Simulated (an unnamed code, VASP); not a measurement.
## Two plane-wave programs on LiH3

```xyz
4
Lattice="2.8232 0.0000 0.0000 -1.4116 2.4450 0.0000 0.0000 0.0000 4.9389" Properties=species:S:1:pos:R:3 pbc="T T T"
Li    0.0000    0.0000    2.4695
H     0.0000    0.0000    3.9641
H     0.0000    0.0000    0.9748
H     0.0000    0.0000    0.0000
```

Alike in both runs: task relaxation of cell and atoms; functional PBE; k mesh 6 × 6 × 4; occupations gaussian, width 0.1 eV; no spin polarisation.

|  | VASP | unnamed code |
| --- | --- | --- |
| version | VASP 6.6.1 | unnamed code |
| potentials or method | VASP PAW PBE potentials, release 64 (Li_sv, H_h), cutoff 1230 eV | scalar-relativistic, plane waves, PAW |
| valence electrons in the cell | 6 | 6 |

```csv
,VASP,unnamed code,unnamed code less VASP
"gap on the k mesh at the Fermi level, each at its own relaxed structure (eV)",2.27,2.40,+0.137
relaxed volume (Å³/atom),18.87,20.16,+1.291
relaxed length of the cell vector where the two differ most in proportion (Å),4.027,4.157,+0.1291
```

One of these differences is far larger than is usual between the two programs; its cause wasn't traced.

The k mesh is coarse, so the values compare programs but aren't converged. Noted on VASP's run: the volume moved by over 15 %.

Cost of the runs:

- unnamed code: 5.9 s of wall time on 1 thread of an Intel Xeon 6975P-C (Granite Rapids), started by `dft run input.yaml --threads 1 --pin off --max-ram 2560MiB --backend cpu --events-out ev --progress --plain --runs-dir out`.

Each time is that of a single run on a shared host, so it is rough. The unnamed code's time covers its whole relaxation, of 13 steps. The unnamed code was a development build.
